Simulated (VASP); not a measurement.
# SnO in VASP: single point with PBE+D3(BJ)

Aim: the single point of SnO with PBE+D3(BJ).

Everything below comes from runs of VASP 6.6.1. Logs are shortened: lines on timing, memory, paths and dates and some standing lists are left out, and cuts for length are marked.

## (1) The cell of the first run

The cell holds a slab with vacuum, 4 atoms: a = 3.936 Å, b = 3.377 Å, c = 19.664 Å, α = 90.00°, β = 90.00°, γ = 90.00°.

## (2) Single point, PBE+D3(BJ)

Contents of INCAR:

```
SYSTEM = SnO
PREC = Accurate ; ENCUT = 520
EDIFF = 1E-6 ; ISMEAR = 0
SIGMA = 0.05 ; LREAL = .FALSE.
LASPH = .TRUE. ; NELM = 120
ALGO = Normal ; ISIF = 2
LWAVE = .FALSE. ; LCHARG = .FALSE.
LDIPOL = .TRUE. ; IDIPOL = 3
DIPOL = 0.5 0.5 0.271 ; GGA = PE
IVDW = 12 ; NBANDS = 28
GGA_COMPAT = .FALSE. ; NELMDL = -8
```

Contents of KPOINTS:

```
Automatic mesh
0
G
  7 8 1
  0 0 0
```

Contents of POSCAR:

```
SnO
1.0
    3.9359697950      0.0000000000      0.0000000000
    0.0000000000      3.3768435155      0.0000000000
    0.0000000000      0.0000000000     19.6640221160
Sn O
2 2
Direct
    0.1287884791      0.2500000000      0.3388941528
    0.6287884791      0.7500000000      0.2034171837
    0.4312115209      0.7500000000      0.3050244387
    0.9312115209      0.2500000000      0.2372868979
```

Potentials or basis: VASP PAW PBE potentials, release 64 (Sn_d, O).

Launch:

```console
$ cat potpaw_PBE.64/Sn_d/POTCAR potpaw_PBE.64/O/POTCAR > POTCAR
$ mpirun -np 1 vasp_std > vasp.out
```

OUTCAR:

```text
SYSTEM = SnO
   PREC = Accurate
   ENCUT = 520
   EDIFF = 1E-6
   ISMEAR = 0
   LREAL = .FALSE.
   LASPH = .TRUE.
   NELM = 120
   ISIF = 2
   GGA = PE
   IVDW = 12
   NELMDL = -8
 IVDW          = 12

 ion  position               nearest neighbor table
   1  0.129  0.250  0.339-   4 2.14   3 2.17   3 2.17   2 3.72   2 3.72   2 3.72   2 3.72
   2  0.629  0.750  0.203-   3 2.14   4 2.17   4 2.17   1 3.72   1 3.72   1 3.72   1 3.72
   3  0.431  0.750  0.305-   2 2.14   1 2.17   1 2.17
   4  0.931  0.250  0.237-   1 2.14   2 2.17   2 2.17

  LATTYP: Found a simple orthorhombic cell.
 ALAT       =     3.3768435155
 B/A-ratio  =     1.1655766034
 C/A-ratio  =     5.8231961374

  Lattice vectors:

 A1 = (   0.0000000000,  -3.3768435155,   0.0000000000)
 A2 = (   3.9359697950,   0.0000000000,   0.0000000000)
 A3 = (   0.0000000000,   0.0000000000,  19.6640221160)

Analysis of symmetry for initial positions (statically):
=====================================================================
 Subroutine PRICEL returns:
 Original cell was already a primitive cell.

 Routine SETGRP: Setting up the symmetry group for a
 simple orthorhombic supercell.

 Subroutine GETGRP returns: Found  4 space group operations
 (whereof  1 operations were pure point group operations)
 out of a pool of  8 trial point group operations.

The static configuration has the point symmetry C_1 .
 The point group associated with its full space group is C_2v.

Analysis of symmetry for dynamics (positions and initial velocities):
=====================================================================
 Subroutine PRICEL returns:
 Original cell was already a primitive cell.

 Routine SETGRP: Setting up the symmetry group for a
 simple orthorhombic supercell.

 Subroutine GETGRP returns: Found  4 space group operations
 (whereof  1 operations were pure point group operations)
 out of a pool of  8 trial point group operations.

The dynamic configuration has the point symmetry C_1 .
 The point group associated with its full space group is C_2v.

 Subroutine INISYM returns: Found  4 space group operations
 (whereof  1 operations are pure point group operations),
 and found     1 'primitive' translations

----------------------------------------------------------------------------------------

                                     Primitive cell

  volume of cell :     261.3575

  direct lattice vectors                    reciprocal lattice vectors
     3.935969795  0.000000000  0.000000000     0.254066990  0.000000000  0.000000000
     0.000000000  3.376843516  0.000000000     0.000000000  0.296134540  0.000000000
     0.000000000  0.000000000 19.664022116     0.000000000  0.000000000  0.050854296

  length of vectors
     3.935969795  3.376843516 19.664022116     0.254066990  0.296134540  0.050854296

  position of ions in fractional coordinates (direct lattice)
     0.128788479  0.250000000  0.338894153
     0.628788479  0.750000000  0.203417184
     0.431211521  0.750000000  0.305024439
     0.931211521  0.250000000  0.237286898

  ion indices of the primitive-cell ions
   primitive index   ion index
                 1           1
                 2           2
                 3           3
                 4           4

----------------------------------------------------------------------------------------

 KPOINTS: Automatic mesh

Automatic generation of k-mesh.
 Grid dimensions read from file:
 generate k-points for:    7    8    1

 Generating k-lattice:

  Cartesian coordinates                     Fractional coordinates (reciprocal lattice)
     0.036295284  0.000000000  0.000000000     0.142857143  0.000000000  0.000000000
     0.000000000  0.037016817  0.000000000     0.000000000  0.125000000  0.000000000
     0.000000000  0.000000000  0.050854296     0.000000000  0.000000000  1.000000000

  Length of vectors
     0.036295284  0.037016817  0.050854296

  Shift w.r.t. Gamma in fractional coordinates (k-lattice)
     0.000000000  0.000000000  0.000000000

 Subroutine IBZKPT returns following result:
 ===========================================

 Found     20 irreducible k-points:

 Following reciprocal coordinates:
            Coordinates               Weight
  0.000000  0.000000  0.000000      1.000000
  0.142857  0.000000  0.000000      2.000000
  0.285714  0.000000  0.000000      2.000000
  0.428571  0.000000  0.000000      2.000000
  0.000000  0.125000  0.000000      2.000000
  0.142857  0.125000  0.000000      4.000000
[... 12 lines left out ...]
  0.285714  0.500000  0.000000      2.000000
  0.428571  0.500000  0.000000      2.000000
   k-points           NKPTS =     20   k-points in BZ     NKDIM =     20   number of bands    NBANDS=     28
   number of dos      NEDOS =    301   number of ions     NIONS =      4
   total plane-waves  NPLWV = 126000
   dimension x,y,z NGX =    30 NGY =   28 NGZ =  150
   dimension x,y,z NGXF=    60 NGYF=   56 NGZF=  300
   ions per type =               2   2
   NGX,Y,Z   is equivalent  to a cutoff of  12.67, 13.78, 12.68 a.u.
   NGXF,Y,Z  is equivalent  to a cutoff of  25.34, 27.57, 25.36 a.u.
 SYSTEM =  SnO
   PREC   = accura    normal or accurate (medium, high low for compatibility)
   ISTART =      0    job   : 0-new  1-cont  2-samecut
   ICHARG =      2    charge: 1-file 2-atom 10-const
   ISPIN  =      1    spin polarized calculation?
   LNONCOLLINEAR =      F non collinear calculations
   LSORBIT =      F    spin-orbit coupling
   LASPH  =      T    aspherical Exc in radial PAW
   ENCUT  =  520.0 eV  38.22 Ry    6.18 a.u.   7.32  6.28 36.56*2*pi/ulx,y,z
   NELM   =    120;   NELMIN=  2; NELMDL= -8     # of ELM steps
   EDIFF  = 0.1E-05   stopping-criterion for ELM
   LREAL  =      F    real-space projection
   EDIFFG = 0.1E-04   stopping-criterion for IOM
   NSW    =      0    number of steps for IOM
   IBRION =     -1    ionic relax: 0-MD 1-quasi-New 2-CG
   NFREE  =      0    steps in history (QN), initial steepest desc. (CG)
   ISIF   =      2    stress and relaxation
   ISYM   =      2    0-nonsym 1-usesym 2-fastsym
   POTIM  = 0.5000    time-step for ionic-motion
   TEBEG  =    0.0;   TEEND  =   0.0 temperature during run
   PSTRESS=    0.0 pullay stress
   NELECT =      40.0000    total number of electrons
   NUPDOWN=      -1.0000    fix difference up-down
   EMIN   =  10.00;   EMAX   =-10.00  energy-range for DOS
   EFERMI =   0.00;   METHOD = LEGACY
   ISMEAR =     0;   SIGMA  =   0.05  broadening in eV -4-tet -1-fermi 0-gaus
   EFERMI_NEDOS =   21; number of points for ismear=-14 and -15
   IALGO  =     38    algorithm
   IMIX   =      4    mixing-type and parameters
     AMIX     =   0.40;   BMIX     =  1.00
     AMIX_MAG =   1.60;   BMIX_MAG =  1.00
  volume/ion in A,a.u.               =      65.34       440.93
  Fermi-wavevector in a.u.,A,eV,Ry     =   0.875689  1.654812 10.433368  0.766831
  Thomas-Fermi vector in A             =   1.995395
   LORBIT       =      0    0 simple, 1 ext, 2 COOP (PROOUT), +10 PAW based schemes
   GGA     = PE    functional components
   LHFCALC =     F    Hartree Fock is set to
   AEXX    =    0.0000 exact exchange contribution
   IVDW    =    12    specifies the selected vdW correction
   LEPSILON=     F    determine dielectric tensor
   LRPA    =     F    only Hartree local field effects (RPA)
 non-spin polarized calculation
 Gauss-broadening in eV      SIGMA  =   0.05
  energy-cutoff  :      520.00
  volume of cell :      261.36
 maximum number of plane-waves:      7100
 NGX is ok and might be reduce to    30
   NGX = 15   NGY = 13   NGZ = 73

 dipolmoment           0.000000      0.000000     -0.000001 electrons x Angstroem

 number of electron      40.0000003 magnetization

 dipolmoment           0.000000      0.000000      0.000000 electrons x Angstroem

 Free energy of the ion-electron system (eV)
  ---------------------------------------------------
  ext. energy  EPLUGINS =         0.00000000
  ---------------------------------------------------
  free energy    TOTEN  =       -22.37805044 eV

  energy without entropy =      -22.37805044  energy(sigma->0) =      -22.37805044

 E-fermi :  -2.1682     XC(G=0):  -3.4588

 val. band max:       -2.4429905821   @ k =   0.2857   0.3750   0.0000
 cond. band min:       0.2066891409   @ k =   0.4286   0.0000   0.0000
 fundamental gap:      2.6496797229
 Fermi energy:        -2.1681892645

 k-point     1 :       0.0000    0.0000    0.0000
  band No.  band energies     occupation
      1     -22.9676      2.00000
      2     -22.6598      2.00000
      3     -22.5956      2.00000
      4     -22.5566      2.00000
      5     -22.5326      2.00000
      6     -22.5087      2.00000
[... 20 lines left out ...]
     27       4.1385      0.00000
     28       5.3464      0.00000

 k-point     2 :       0.1429    0.0000    0.0000
  band No.  band energies     occupation
      1     -22.9570      2.00000
      2     -22.6757      2.00000
      3     -22.5889      2.00000
      4     -22.5578      2.00000
      5     -22.5367      2.00000
      6     -22.5206      2.00000
[... 20 lines left out ...]
     27       4.3783      0.00000
     28       5.4473      0.00000

 k-point     3 :       0.2857    0.0000    0.0000
  band No.  band energies     occupation
      1     -22.9250      2.00000
      2     -22.7280      2.00000
      3     -22.5736      2.00000
      4     -22.5597      2.00000
      5     -22.5460      2.00000
      6     -22.5380      2.00000
[... 20 lines left out ...]
     27       4.8883      0.00000
     28       5.5524      0.00000

 k-point     4 :       0.4286    0.0000    0.0000
  band No.  band energies     occupation
      1     -22.8722      2.00000
      2     -22.8021      2.00000
      3     -22.5595      2.00000
      4     -22.5586      2.00000
      5     -22.5548      2.00000
      6     -22.5481      2.00000
[... 454 lines left out ...]
     27       5.3000      0.00000
     28       5.3001      0.00000

 k-point    19 :       0.2857    0.5000    0.0000
  band No.  band energies     occupation
      1     -22.9518      2.00000
      2     -22.9518      2.00000
      3     -22.5557      2.00000
      4     -22.5557      2.00000
      5     -22.5057      2.00000
      6     -22.5057      2.00000
[... 20 lines left out ...]
     27       5.8144      0.00000
     28       5.8145      0.00000

 k-point    20 :       0.4286    0.5000    0.0000
  band No.  band energies     occupation
      1     -22.9660      2.00000
      2     -22.9660      2.00000
      3     -22.5629      2.00000
      4     -22.5629      2.00000
      5     -22.4955      2.00000
      6     -22.4955      2.00000
[... 20 lines left out ...]
     27       6.3497      0.00000
     28       6.3497      0.00000

------------------------ aborting loop because EDIFF is reached ----------------------------------------

 vacuum level on the upper side and lower side of the slab       (xc-potential included)        -0.119        -0.120

 Edisp (eV)   -0.58606

 E8    (eV) :    -0.2656

  FORCE on cell =-STRESS in cart. coord.  units (eV):
  Direction    XX          YY          ZZ          XY          YZ          ZX
  --------------------------------------------------------------------------------------
  -------------------------------------------------------------------------------------
  Total       0.09297     0.12855     0.14495     0.00000     0.00000     0.00000
  in kB       0.56992     0.78807     0.88855     0.00000     0.00000     0.00000
  external pressure =        0.75 kB  Pullay stress =        0.00 kB

 VOLUME and BASIS-vectors are now :
 -----------------------------------------------------------------------------
  energy-cutoff  :      520.00
  volume of cell :      261.36
      direct lattice vectors                 reciprocal lattice vectors
     3.935969795  0.000000000  0.000000000     0.254066990  0.000000000  0.000000000
     0.000000000  3.376843516  0.000000000     0.000000000  0.296134540  0.000000000
     0.000000000  0.000000000 19.664022116     0.000000000  0.000000000  0.050854296

 POSITION                                       TOTAL-FORCE (eV/Angst)
 -----------------------------------------------------------------------------------
      0.50691      0.84421      6.66402        -0.030642      0.000000      0.080506
      2.47489      2.53263      4.00000        -0.030642      0.000000     -0.080506
      1.69724      2.53263      5.99801         0.030642      0.000000     -0.000818
      3.66522      0.84421      4.66601         0.030642      0.000000      0.000818
 -----------------------------------------------------------------------------------
    total drift:                               -0.000918     -0.000000      0.000185

  FREE ENERGIE OF THE ION-ELECTRON SYSTEM (eV)
  ---------------------------------------------------
  free  energy   TOTEN  =       -22.9641066234 eV

  energy  without entropy=      -22.9641066234  energy(sigma->0) =      -22.96410662

 vacuum level on the upper side and lower side of the slab         2.875         2.874
```

It took 6.7 min on 1 thread of AMD EPYC 7R13, shared host; peak memory 0.39 GiB.

Results:

```
Free energy                : -22.9641 eV
Largest force              : 0.086 eV/Å
Band gap on the k mesh     : 2.65 eV, indirect (least direct gap 2.93 eV)
Dispersion energy per atom : -0.147 eV
```

Forces in eV/Å, atoms in the order of the input:
```
Sn  -0.031  0.000  0.081
Sn  -0.031  0.000 -0.081
O    0.031  0.000 -0.001
O    0.031  0.000  0.001
```

Levels at points of the mesh, in eV from the valence-band top:
| k point | band 18 | band 19 | band 20 | band 21 | band 22 | band 23 |
| --- | --- | --- | --- | --- | --- | --- |
| (0.00, 0.00, 0.00) | -1.99 | -1.33 | -0.21 | 3.64 | 3.70 | 4.93 |
| (0.00, 0.50, 0.00) | -1.95 | -0.26 | -0.26 | 2.67 | 2.67 | 6.39 |

Caveat: spin-orbit coupling is left out, which moves the levels of the heavy elements.
